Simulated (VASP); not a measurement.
# InAs (Imm2) in VASP: single point with r2SCAN

Aim: the single point of InAs with r2SCAN.

Program: VASP 6.6.1. These are calculated values, not measurements. Logs are shortened: lines on timing, memory, paths and dates and some standing lists are left out, and cuts for length are marked.

**1. The cell of the first run**

Symmetry: Imm2, No. 44, orthorhombic system. Conventional cell: a = 4.275 Å, b = 4.350 Å, c = 6.046 Å, α = 90.00°, β = 90.00°, γ = 90.00°. Within 3.5 Å of In (site symmetry mm2) lie 4 As at 2.63 to 2.64 Å. As (site symmetry mm2) has 4 In at 2.63 to 2.64 Å within 3.5 Å.

**2. Single point, r2SCAN, non-collinear spin, zero start, spin-orbit coupling**

The input, POSCAR:

```
InAs
1.0
    0.0264213391      3.0496448402      3.0232235012
    3.0496448402      0.0264213391      3.0232235012
    3.0760661793      3.0760661793      0.0000000000
In As
1 1
Direct
    0.0014757864      0.0014757864     -0.0014757864
    0.2485242136      0.2485242136      0.2514757864
```

The input, INCAR.step1:

```
SYSTEM = InAs
PREC = Accurate
ENCUT = 550
ISMEAR = 0
SIGMA = 0.01
LREAL = .FALSE.
LASPH = .TRUE.
NELM = 200
MAGMOM = 0 0 0 0 0 0
LSORBIT = .TRUE.
GGA_COMPAT = .FALSE.
NBANDS = 30
GGA = PE
ALGO = Normal
EDIFF = 1E-5
LWAVE = .TRUE.
LCHARG = .FALSE.
```

The input, INCAR.step2:

```
SYSTEM = InAs
PREC = Accurate
ENCUT = 550
EDIFF = 1E-6
ISMEAR = 0
SIGMA = 0.01
LREAL = .FALSE.
LASPH = .TRUE.
NELM = 200
ALGO = Normal
ISIF = 2
LWAVE = .FALSE.
LCHARG = .FALSE.
MAGMOM = 0 0 0 0 0 0
LORBIT = 11
LSORBIT = .TRUE.
GGA_COMPAT = .FALSE.
LORBMOM = .TRUE.
METAGGA = R2SCAN
LMIXTAU = .TRUE.
NBANDS = 30
ISTART = 1
```

The input, KPOINTS:

```
regular mesh
0
G
  8 8 8
  0 0 0
```

Potentials or basis: VASP PAW PBE potentials, release 64 (In_d, As).

Command:

```sh
> cat potpaw_PBE.64/In_d/POTCAR potpaw_PBE.64/As/POTCAR > POTCAR
> cp INCAR.step1 INCAR
> mpirun -np 1 vasp_ncl > vasp.out
> cp INCAR.step2 INCAR
> mpirun -np 1 vasp_ncl > vasp.out
```

OUTCAR:

```text
SYSTEM = InAs
   PREC = Accurate
   ENCUT = 550
   EDIFF = 1E-6
   ISMEAR = 0
   LREAL = .FALSE.
   LASPH = .TRUE.
   NELM = 200
   ISIF = 2
   LORBIT = 11
   LSORBIT = .TRUE.
   METAGGA = R2SCAN
   ISTART = 1

 ion  position               nearest neighbor table
   1  0.001  0.001  0.999-   2 2.63   2 2.63   2 2.64   2 2.64
   2  0.249  0.249  0.251-   1 2.63   1 2.63   1 2.64   1 2.64

  LATTYP: Found a body centered orthorhombic cell.
 ALAT       =     4.2754836773
 B/A-ratio  =     1.0174789188
 C/A-ratio  =     1.4142135624

  Lattice vectors:

 A1 = (   3.0496448402,   0.0264213391,  -3.0232235012)
 A2 = (  -3.0496448402,  -0.0264213391,  -3.0232235012)
 A3 = (   0.0264213391,   3.0496448402,   3.0232235012)

Analysis of symmetry for initial positions (statically):
=====================================================================
 Subroutine PRICEL returns:
 Original cell was already a primitive cell.

 Routine SETGRP: Setting up the symmetry group for a
 body centered orthorhombic supercell.

 Subroutine GETGRP returns: Found  4 space group operations
 (whereof  4 operations were pure point group operations)
 out of a pool of  8 trial point group operations.

The static configuration has the point symmetry C_2v.

Analysis of symmetry for dynamics (positions and initial velocities):
=====================================================================
 Subroutine PRICEL returns:
 Original cell was already a primitive cell.

 Routine SETGRP: Setting up the symmetry group for a
 body centered orthorhombic supercell.

 Subroutine GETGRP returns: Found  4 space group operations
 (whereof  4 operations were pure point group operations)
 out of a pool of  8 trial point group operations.

The dynamic configuration has the point symmetry C_2v.

Analysis of structural, dynamic, and magnetic symmetry:
=====================================================================
 Subroutine PRICEL returns:
 Original cell was already a primitive cell.

 Routine SETGRP: Setting up the symmetry group for a
 body centered orthorhombic supercell.

 Subroutine GETGRP returns: Found  4 space group operations
 (whereof  4 operations were pure point group operations)
 out of a pool of  8 trial point group operations.

The overall configuration has the point symmetry C_2v.

 Subroutine INISYM returns: Found  4 space group operations
 (whereof  4 operations are pure point group operations),
 and found     1 'primitive' translations

----------------------------------------------------------------------------------------

[... 969 lines left out ...]
    total drift:                               -0.000000     -0.000000      0.000008

  FREE ENERGIE OF THE ION-ELECTRON SYSTEM (eV)
  ---------------------------------------------------
  free  energy   TOTEN  =       -38.1010320641 eV

  energy  without entropy=      -38.1010318642  energy(sigma->0) =      -38.10103196

 orbital moment (x)

 # of ion     p       d       tot
 ----------------------------------------
  1         0.000  -0.000  -0.000
  2         0.000   0.000   0.000
 ----------------------------------------
            0.000   0.000   0.000

 orbital moment (y)

 # of ion     p       d       tot
 ----------------------------------------
  1         0.000   0.000   0.000
  2         0.000  -0.000  -0.000
 ----------------------------------------
            0.000   0.000   0.000

 orbital moment (z)

 # of ion     p       d       tot
 ----------------------------------------
  1         0.000   0.000   0.000
  2        -0.000   0.000  -0.000
 ----------------------------------------
           -0.000   0.000  -0.000

 Spin-Orbit-Coupling matrix elements

 Ion:    1  E_soc:     -0.0683891
 l=   1
     0.0000000    -0.0051684    -0.0051567
    -0.0051684     0.0000000    -0.0051684
    -0.0051567    -0.0051684     0.0000000
 l=   2
     0.0000000    -0.0012618     0.0000000    -0.0012618    -0.0049701
    -0.0012618     0.0000000    -0.0037274    -0.0012669    -0.0012428
     0.0000000    -0.0037274     0.0000000    -0.0037274     0.0000000
    -0.0012618    -0.0012669    -0.0037274     0.0000000    -0.0012428
    -0.0049701    -0.0012428     0.0000000    -0.0012428     0.0000000
 l=   3
     0.0000000     0.0000000     0.0000000     0.0000000     0.0000000     0.0000000     0.0000000
     0.0000000     0.0000000     0.0000000     0.0000000     0.0000000     0.0000000     0.0000000
     0.0000000     0.0000000     0.0000000     0.0000000     0.0000000     0.0000000     0.0000000
     0.0000000     0.0000000     0.0000000     0.0000000     0.0000000     0.0000000     0.0000000
     0.0000000     0.0000000     0.0000000     0.0000000     0.0000000     0.0000000     0.0000000
     0.0000000     0.0000000     0.0000000     0.0000000     0.0000000     0.0000000     0.0000000
     0.0000000     0.0000000     0.0000000     0.0000000     0.0000000     0.0000000     0.0000000

 Ion:    2  E_soc:     -0.0247644
 l=   1
     0.0000000    -0.0041464    -0.0040824
    -0.0041464     0.0000000    -0.0041464
    -0.0040824    -0.0041464     0.0000000
 l=   2
     0.0000000    -0.0000012     0.0000000    -0.0000012    -0.0000010
    -0.0000012     0.0000000    -0.0000008    -0.0000012    -0.0000003
     0.0000000    -0.0000008     0.0000000    -0.0000008     0.0000000
    -0.0000012    -0.0000012    -0.0000008     0.0000000    -0.0000003
    -0.0000010    -0.0000003     0.0000000    -0.0000003     0.0000000
 l=   3
     0.0000000     0.0000000     0.0000000     0.0000000     0.0000000     0.0000000     0.0000000
     0.0000000     0.0000000     0.0000000     0.0000000     0.0000000     0.0000000     0.0000000
     0.0000000     0.0000000     0.0000000     0.0000000     0.0000000     0.0000000     0.0000000
     0.0000000     0.0000000     0.0000000     0.0000000     0.0000000     0.0000000     0.0000000
     0.0000000     0.0000000     0.0000000     0.0000000     0.0000000     0.0000000     0.0000000
     0.0000000     0.0000000     0.0000000     0.0000000     0.0000000     0.0000000     0.0000000
     0.0000000     0.0000000     0.0000000     0.0000000     0.0000000     0.0000000     0.0000000

 total charge

# of ion       s       p       d       tot
------------------------------------------
    1        0.834   0.748   9.890  11.471
    2        1.213   1.607   0.022   2.842
--------------------------------------------------
tot          2.047   2.355   9.911  14.313

 magnetization (x)

# of ion       s       p       d       tot
------------------------------------------
    1        0.000   0.000   0.000   0.000
    2        0.000   0.000   0.000   0.000
--------------------------------------------------
tot          0.000   0.000   0.000   0.000

 magnetization (y)

# of ion       s       p       d       tot
------------------------------------------
    1       -0.000  -0.000  -0.000  -0.000
    2        0.000   0.000   0.000   0.000
--------------------------------------------------
tot         -0.000  -0.000  -0.000  -0.000

 magnetization (z)

# of ion       s       p       d       tot
------------------------------------------
    1        0.000   0.000   0.000   0.000
    2        0.000   0.000   0.000   0.000
--------------------------------------------------
tot          0.000   0.000   0.000   0.000
```

Run time: 86 min. Hardware: 1 thread of Intel Xeon 8259CL, shared host; peak memory 0.76 GiB.

What came out:

```yaml
Free_energy: -38.1010 eV
Pressure: 0.8 GPa
Net_moment: 0.00 μB per cell
Valence_electrons_inside_the_program's_atomic_spheres: In 11.47; As 2.84
```

Moments on the atoms (μB; x, y, z):
```
In  0.00 0.00 0.00
As  0.00 0.00 0.00
```

Caveat: the PAW data sets were made with another functional, which shifts forces and pressure a little.
